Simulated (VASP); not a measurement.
Write the native input for VASP 6.6.1 that does the following.

* Task: single point
* Functional: PBE
* Potentials or basis: VASP PAW PBE potentials, release 64 (Si, W_sv)
* Cutoff: 520 eV
* k mesh: 18 × 18 × 18
* Occupations: gaussian, width 0.1 eV
* Spin: no spin polarisation
* Dipole correction: no
* Further INCAR settings: ALGO = Normal; EDIFF = 1e-07; NBANDS = 18

The structure of Si2W lies in POSCAR:

```
Si2W
1.0
   -1.6145179887      1.6145179887      3.9336866588
    1.6145179887     -1.6145179887      3.9336866588
    1.6145179887      1.6145179887     -3.9336866588
Si W
2 1
Direct
    0.3345674078      0.3345674078      0.0000000000
    0.6654325922      0.6654325922      0.0000000000
    0.0000000000      0.0000000000      0.0000000000
```

These files were run (other wordings do the same):

INCAR

```
SYSTEM = Si2W
PREC = Accurate
ENCUT = 520
EDIFF = 1E-7
ISMEAR = 0
SIGMA = 0.1
LREAL = .False.
LASPH = .True.
NELM = 60
ALGO = Normal
ISIF = 2
LWAVE = .False.
LCHARG = .False.
GGA = PE
NBANDS = 18
```

KPOINTS

```
regular mesh
0
Gamma
  18 18 18
  0 0 0
```

Potentials or basis: VASP PAW PBE potentials, release 64 (Si, W_sv).

Command:

```console
$ cat potpaw_PBE.64/Si/POTCAR potpaw_PBE.64/W_sv/POTCAR > POTCAR
$ mpirun -np 1 vasp_std > vasp.out
```

It gave:

```json
{
 "Pressure": "0.1 GPa",
 "Band gap on the k mesh": "zero (bands 11 and 12 overlap by 1.25 eV)"
}
```

Caveat: spin-orbit coupling is left out, which moves the levels of the heavy elements.

Run time: 11 min on 1 thread of Intel Xeon 8259CL (shared host), peak memory 0.47 GiB.
